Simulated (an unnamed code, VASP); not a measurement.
**MgSi3N2: VASP beside the unnamed code**

INCAR

```
SYSTEM = MgSi3N2
PREC = Accurate
ENCUT = 520
EDIFF = 1E-7
ISMEAR = 0
SIGMA = 0.1
LREAL = .False.
LASPH = .True.
NELM = 150
ALGO = Normal
ISIF = 2
LWAVE = .False.
LCHARG = .False.
ISPIN = 2
MAGMOM = 0 0 0 0 1 1
LORBIT = 11
GGA = PE
NBANDS = 25
```

KPOINTS

```
Automatic mesh
0
Gamma
  6 6 6
  0 0 0
```

Contents of POSCAR:

```
MgSi3N2
1.0
    5.0268837100      0.0000000000      0.0000000000
   -2.5134418500      4.3534089900      0.0000000000
    0.0000000000      0.0000000000      3.5307300600
Mg Si N
1 3 2
Direct
    0.0000000000      0.0000000000      0.8888130200
    0.5000000000      0.5000000000      0.4595159900
    0.5000000000      0.0000000000      0.4595159900
    0.0000000000      0.5000000000      0.4595159900
    0.6666666700      0.3333333300      0.9631379800
    0.3333333300      0.6666666700      0.9631379800
```

Input for the unnamed code:

```yaml
crystal:
  lattice:
    - [5.02688371, 0.0, 0.0]
    - [-2.51344185, 4.35340899, 0.0]
    - [0.0, 0.0, 3.53073006]
  atoms:
    - { symbol: Mg, position: [0.0, 0.0, 0.88881302] }
    - { symbol: Si, position: [0.5, 0.5, 0.45951599] }
    - { symbol: Si, position: [0.5, 0.0, 0.45951599] }
    - { symbol: Si, position: [0.0, 0.5, 0.45951599] }
    - { symbol: "N", position: [0.66666667, 0.33333333, 0.96313798], spin: 1.0 }
    - { symbol: "N", position: [0.33333333, 0.66666667, 0.96313798], spin: 1.0 }
basis:
  ecutwfc: 420
kpoints:
  mp_grid: { grid: [6, 6, 6] }
hamiltonian:
  xc: pbe
scf:
  occupations: { method: gaussian, width: 0.1 }
  lower_state_search: "off"
output:
  forces: true
  stress: true
  eigenvalues: true
  populations: true
magnetization:
  spin_polarized: true
```

Change from the starting cell: species swapped into the ErCo3Ge2 type (P6mm, No. 183).

Alike in both runs: task single point; functional PBE; k mesh 6 × 6 × 6; occupations gaussian, width 0.1 eV; collinear spin.

|  | VASP | unnamed code |
| --- | --- | --- |
| version | VASP 6.6.1 | unnamed code |
| potentials or method | VASP PAW PBE potentials, release 64 (Mg, Si, N) | scalar-relativistic, plane waves, PAW |
| plane-wave cutoff (eV) | 520 | 420 |
| valence electrons in the cell | 24 | 32 |

```tsv
	VASP	unnamed code	unnamed code less VASP
gap on the k mesh at the Fermi level (eV)	none	none	-
pressure (GPa)	-6.0	-5.9	+0.09
traceless stress, the component that is largest in VASP (GPa)	-8.29	-8.35	-0.063
rms of the force components (eV/Å)	0.183	0.184	+0.0009
net moment per atom (μB)	0.00	0.00	0.000
```

Atom by atom the forces differ by 0.001 eV/Å (rms over components). A gap of «none» marks a metal or a gap that the smearing closes. VASP's potentials hold 24 valence electrons a cell and the unnamed code's 32, so a difference there can come from the potentials and not from the codes. The unnamed code's warnings: seeded moment not kept.

Cost of the runs:

- unnamed code: 33 s of wall time on 1 thread of an AMD EPYC (Zen 3), started by `dft run input.yaml --threads 1 --pin off --max-ram 2560MiB --backend cpu --events-out ev --progress --plain --runs-dir out`.

Each time is that of a single run on a host shared with other jobs, which can slow it. A time includes anything else that the run computed. The unnamed code was a development build. These times show the scale of the cost.
